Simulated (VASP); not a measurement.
Input of a VASP 6.6.1 run:

File INCAR:

```
SYSTEM = Si2Sn
  PREC = Accurate
  ENCUT = 500
  EDIFF = 1E-6
  ISMEAR = -1
  SIGMA = 0.02
  LREAL = .FALSE.
  LASPH = .TRUE.
  NELM = 200
  ALGO = Normal
  ISIF = 2
  LWAVE = .FALSE.
  LCHARG = .TRUE.
  ISPIN = 2
  MAGMOM = 0 0 0 0 0 0
  LORBIT = 11
  GGA = PE
  LELF = .TRUE.
  LVHAR = .TRUE.
  NBANDS = 35
  GGA_COMPAT = .FALSE.
```

The input KPOINTS:

```
Automatic mesh
0
G
  6 6 2
  0 0 0
```

File POSCAR:

```
Si2Sn
1.0
    4.1203575851      0.0000000000      0.0000000000
   -2.0601787926      3.5683343414      0.0000000000
    0.0000000000      0.0000000000     10.0845230503
Si Sn
4 2
Direct
    0.6666666667      0.3333333333      0.5349450954
    0.3333333333      0.6666666667      0.2321865222
    0.3333333333      0.6666666667      0.4650549046
    0.6666666667      0.3333333333      0.7678134778
    0.0000000000      0.0000000000      0.8600596211
    0.0000000000      0.0000000000      0.1399403789
```

Potentials or basis: VASP PAW PBE potentials, release 64 (Si, Sn_d).

Command:

```console
$ cat potpaw_PBE.64/Si/POTCAR potpaw_PBE.64/Sn_d/POTCAR > POTCAR
$ mpirun -np 1 vasp_std > vasp.out
```

**Question.** Predict the pressure.

**Answer.** 1.4 GPa.

**Question.** Predict the band gap on the k mesh.

**Answer.** 0.07 eV.

**Question.** What does it give for the largest force?

**Answer.** 0.064 eV/Å.

**Question.** Predict the net moment.

**Answer.** 0.00 μB per cell.

Forces on the atoms (eV/Å):
```
Si   0.000  0.000 -0.064
Si   0.000  0.000  0.054
Si   0.000  0.000  0.064
Si   0.000  0.000 -0.054
Sn   0.000  0.000 -0.005
Sn   0.000  0.000  0.005
```

Caveat: spin-orbit coupling is left out, which moves the levels of the heavy elements. A k mesh can miss the band edges.

Cost: the PBE single point behind this (6 atoms in its input) took 4.9 min on one MPI rank of Intel Xeon 8481C. The host was shared with other jobs, which can slow a run.
